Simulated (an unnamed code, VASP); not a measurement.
ZrS2 in VASP and in the unnamed code

```
CELL_PARAMETERS angstrom
1.82034 1.02906 6.17279
-1.82034 1.02906 6.17279
0.00000 -2.05812 6.17279
ATOMIC_POSITIONS crystal
Zr 0.99881 0.99881 0.00204
S 0.41847 0.41847 0.41526
S 0.24938 0.24938 0.24936
```

Change from the starting cell: uniaxial_x strain +2.1%.

Alike in both runs: task single point; functional PBE; k mesh 8 × 8 × 8; occupations fermi-dirac, width 0.02 eV; no spin polarisation.

```csv
,VASP,unnamed code
version,VASP 6.6.1,unnamed code
potentials or method,"VASP PAW PBE potentials, release 64 (Zr_sv, S)","plane waves, PAW"
plane-wave cutoff (eV),520,420
valence electrons in the cell,24,24
```

```csv
,VASP,unnamed code,unnamed code less VASP
pressure (GPa),-0.1,0.0,+0.05
"traceless stress, the component that is largest in VASP (GPa)",1.82,1.82,0.000
rms of the force components (eV/Å),0.018,0.019,+0.0007
```

Atom by atom the forces differ by 0.001 eV/Å (rms over components). With one functional, cell and mesh, what is left measures potentials, basis and numerics.

How long it took:

|  | VASP | unnamed code |
| --- | --- | --- |
| wall time | not given | 5.1 s |
| run on | 1 core | 4 threads |
| processor | Intel Xeon Platinum 8124M (Skylake/Cascade Lake) | Arm Neoverse V2 |
| launch command | `mpirun -np 1 vasp_std > vasp.out` | `dft run input.yaml --threads 4 --pin off --max-ram 3686MiB --backend cpu --events-out ev --progress --plain --runs-dir out` |

Each run was timed once on a host shared with other jobs, which can slow it. A time includes anything else that the run computed. The unnamed code was a development build.
